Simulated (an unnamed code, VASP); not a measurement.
**BP in VASP and in the unnamed code**

POSCAR

```
BP
1.0
    0.0000000000      2.2683156689      2.1775830422
    2.2683156689      0.0000000000      2.1775830422
    2.2683156689      2.2683156689      0.0000000000
B P
1 1
Direct
    0.0000000000      0.0000000000      0.0000000000
    0.2500000000      0.2500000000      0.2500000000
```

Contents of INCAR.step1:

```
SYSTEM = BP
PREC = Accurate
ENCUT = 520
EDIFF = 1E-5
ISMEAR = 0
SIGMA = 0.01
LREAL = .False.
LASPH = .True.
NELM = 60
ALGO = Normal
ISIF = 2
LWAVE = .True.
NBANDS = 11
GGA = PE
```

INCAR.step2

```
SYSTEM = BP
PREC = Accurate
ENCUT = 520
EDIFF = 1E-7
ISMEAR = 0
SIGMA = 0.01
LREAL = .False.
LASPH = .True.
NELM = 60
ALGO = Normal
ISIF = 2
LWAVE = .False.
LCHARG = .True.
GGA = PE
LHFCALC = .True.
HFSCREEN = 0.2079
PRECFOCK = Normal
LELF = .True.
LVHAR = .True.
NBANDS = 11
ISTART = 1
```

Contents of KPOINTS:

```
Automatic mesh
0
Gamma
  6 6 6
  0 0 0
```

Input for the unnamed code:

```yaml
crystal:
  lattice:
    - [0.0, 2.2683156689, 2.1775830422]
    - [2.2683156689, 0.0, 2.1775830422]
    - [2.2683156689, 2.2683156689, 0.0]
  atoms:
    - { symbol: B, position: [0.0, 0.0, 0.0] }
    - { symbol: P, position: [0.25, 0.25, 0.25] }
kpoints:
  mp_grid: { grid: [6, 6, 6] }
  band_path:
    path:
      - [0.0, 0.0, 0.0]
      - [-0.5, -0.5, 0.0]
      - [-0.375, -0.375, 0.25]
      - [-0.375, 0.0, 0.375]
      - [0.0, 0.0, 0.5]
      - [-0.5, -0.25, 0.25]
      - [0.414062, 0.414062, 0.0]
    npoints: 1
hamiltonian:
  xc: hse06
scf:
  occupations: { method: fixed }
  n_extra_bands: 4
output:
  forces: true
  stress: true
  eigenvalues: true
```

Change from the starting cell: uniaxial_z strain -4.0%.

Alike in both runs: task single point; functional HSE06; k mesh 6 × 6 × 6; no spin polarisation.

|  | VASP | unnamed code |
| --- | --- | --- |
| version | VASP 6.6.1 | unnamed code |
| potentials or method | VASP PAW PBE potentials, release 64 (B, P) | plane waves, PAW |
| plane-wave cutoff (eV) | 520 | 420 |
| occupations | gaussian, width 0.01 eV | fixed |
| valence electrons in the cell | 8 | 8 |

```csv
,VASP,unnamed code,unnamed code less VASP
gap on the k mesh at the Fermi level (eV),1.38,1.39,+0.005
pressure (GPa),5.5,6.1,+0.63
"traceless stress, the component that is largest in VASP (GPa)",7.55,7.52,-0.026
```

The unnamed code's warnings: stress exchange threshold loose, stress scf threshold loose.

Cost of the runs:

- unnamed code: 42 s of wall time on 1 NVIDIA H100 GPU, with 2 threads of an AMD EPYC 7R13 (Zen 3).

Each time is that of a single run on a shared host, so it is rough. A time includes anything else that the run computed. The unnamed code was a development build. These times show the scale of the cost.
